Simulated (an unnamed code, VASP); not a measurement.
## BaO in VASP and in the unnamed code

```
CELL_PARAMETERS angstrom
0.00000 2.71709 2.71709
2.71709 0.00000 2.71709
2.71709 2.71709 0.00000
ATOMIC_POSITIONS crystal
Ba 0.00000 0.00000 0.00000
O 0.50000 0.50000 0.50000
```

Alike in both runs: functional LDA; k mesh 8 × 8 × 8; occupations gaussian, width 0.02 eV; no spin polarisation.

The unnamed code relaxed the structure, and its values are those at the end. VASP's run is a single point on that final structure, the one shown.

|  | VASP | unnamed code |
| --- | --- | --- |
| version | VASP 6.6.1 | unnamed code |
| potentials or method | VASP PAW LDA potentials, release 64 (Ba_sv, O), cutoff 600 eV | scalar-relativistic, plane waves, PAW |
| valence electrons in the cell | 16 | 16 |

The unnamed code gave:

```
gap on the k mesh at the Fermi level (eV) : 1.69
least direct gap on the mesh (eV)         : 1.69
pressure (GPa)                            : 0.0
```

Problem. What did VASP give for the same quantities?

Solution. gap on the k mesh at the Fermi level (eV): 1.60; least direct gap on the mesh (eV): 1.60; pressure (GPa): 2.2.

LDA's correlation is that of Perdew and Zunger in VASP and of Perdew and Wang (1992) in the unnamed code.

Neither program's run includes spin-orbit coupling.

Time and hardware:

- unnamed code: 16 s of wall time on 2 threads of an Intel Xeon at 2.3 GHz, started by `dft run input.yaml --threads 2 --pin off --max-ram 6144MiB --backend cpu --events-out ev --progress --plain --runs-dir out`.

Each time is that of a single run on a shared host, so it is rough. The unnamed code's time covers its whole relaxation, of 8 steps. The unnamed code was a development build. These times show the scale of the cost.
